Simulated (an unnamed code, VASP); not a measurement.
## Ir3O in VASP and in the unnamed code

```
Ir O
1.0
     5.18598    0.00000    0.00000
    -2.59299    4.49119    0.00000
     0.00000    0.00000    4.16255
Ir O
6 2
Cartesian
  2.5930 2.9911 1.0406
  -1.2939 3.7412 3.1219
  1.2991 0.7500 1.0406
  0.0000 1.5001 3.1219
  3.8869 0.7500 1.0406
  1.2939 3.7412 3.1219
  0.0000 2.9941 1.0406
  2.5930 1.4971 3.1219
```

Alike in both runs: task single point; functional PBE; k mesh 6 × 6 × 4; occupations gaussian, width 0.1 eV; collinear spin.

|  | VASP | unnamed code |
| --- | --- | --- |
| version | VASP 6.6.1 | unnamed code |
| potentials or method | VASP PAW PBE potentials, release 64 (Ir, O) | scalar-relativistic, plane waves, PAW |
| plane-wave cutoff (eV) | 520 | 420 |
| valence electrons in the cell | 66 | 114 |

|  | VASP | unnamed code | unnamed code less VASP |
| --- | --- | --- | --- |
| gap on the k mesh at the Fermi level (eV) | none | none | - |
| rms of the force components (eV/Å) | 1.227 | 1.214 | -0.0129 |
| net moment per atom (μB) | 0.00 | 0.00 | 0.000 |

Atom by atom the forces differ by 0.013 eV/Å (rms over components). A gap of «none» marks a metal or a gap that the smearing closes. VASP's potentials hold 66 valence electrons a cell and the unnamed code's 114, so a difference there can come from the potentials and not from the codes. The unnamed code's warnings: seeded moment not kept.

The k mesh is coarse, so the values compare programs but aren't converged. Spin-orbit coupling is off throughout.

Time and hardware:

- unnamed code: 15 s of wall time on 1 thread of an Intel Xeon 6975P-C (Granite Rapids), started by `dft run input.yaml --threads 1 --pin off --max-ram 2560MiB --backend cpu --events-out ev --progress --plain --runs-dir out`.

Each time is that of a single run on a shared host, so it is rough. A time includes anything else that the run computed. The unnamed code was a development build.
